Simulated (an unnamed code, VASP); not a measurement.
Te in VASP and in the unnamed code

Contents of INCAR:

```
ALGO = Normal
EDIFF = 1E-7
ENCUT = 520
GGA = PS
ISIF = 2
ISMEAR = -1
LASPH = T
LCHARG = F
LREAL = F
LWAVE = F
NBANDS = 16
NELM = 100
PREC = Accurate
SIGMA = 0.1
```

The input KPOINTS:

```
k-points
0
Gamma
  9 9 6
```

File POSCAR:

```
Te
1.0
    4.4540000000      0.0000000000      0.0000000000
   -2.2270000000      3.8572771485      0.0000000000
    0.0000000000      0.0000000000      5.9240000000
Te
3
Direct
    0.7310000000      0.7310000000      0.0016880486
    0.0000000000      0.2690000000      0.6666666667
    0.2690000000      0.0000000000      0.3333333333
```

Input for the unnamed code:

```yaml
crystal:
  lattice:
    - [4.454, 0.0, 0.0]
    - [-2.227, 3.8572771485, 0.0]
    - [0.0, 0.0, 5.924]
  atoms:
    - { symbol: Te, position: [0.731, 0.731, 0.0016880486] }
    - { symbol: Te, position: [0.0, 0.269, 0.6666666667] }
    - { symbol: Te, position: [0.269, 0.0, 0.3333333333] }
hamiltonian:
  xc: pbesol
kpoints:
  mp_grid: { grid: [9, 9, 6] }
scf:
  occupations: { method: fermi_dirac, width: 0.1 }
  convergence: { dr2_threshold: 1.0e-11 }
basis:
  ecutwfc: 600
output:
  forces: true
```

Alike in both runs: task single point; functional PBEsol; k mesh 9 × 9 × 6; occupations fermi-dirac, width 0.1 eV; no spin polarisation.

```csv
,VASP,unnamed code
version,VASP 6.6.1,unnamed code
potentials or method,"VASP PAW PBE potentials, release 64 (Te)","scalar-relativistic, plane waves, PAW"
plane-wave cutoff (eV),520,600
valence electrons in the cell,18,48
```

VASP gave:

```
rms of the force components (eV/Å) : 0.080
```

Problem. Estimate the unnamed code's values.

Solution. rms of the force components (eV/Å): 0.067.

VASP's potentials were made for PBE, not for PBEsol. Atom by atom the forces differ by 0.013 eV/Å (rms over components). VASP's potentials hold 18 valence electrons a cell and the unnamed code's 48, so a difference there can come from the potentials and not from the codes.

Spin-orbit coupling is off throughout.

Cost of the runs:

- unnamed code: 52 s of wall time on 2 threads of an Intel Xeon Platinum 8259CL (Skylake/Cascade Lake), started by `dft run input.yaml --threads 2 --pin off --max-ram 6144MiB --backend cpu --events-out ev --progress --plain --runs-dir out`.

Each run was timed once on a shared host, so it is rough. A run may also have computed things that aren't shown. The unnamed code was a development build.
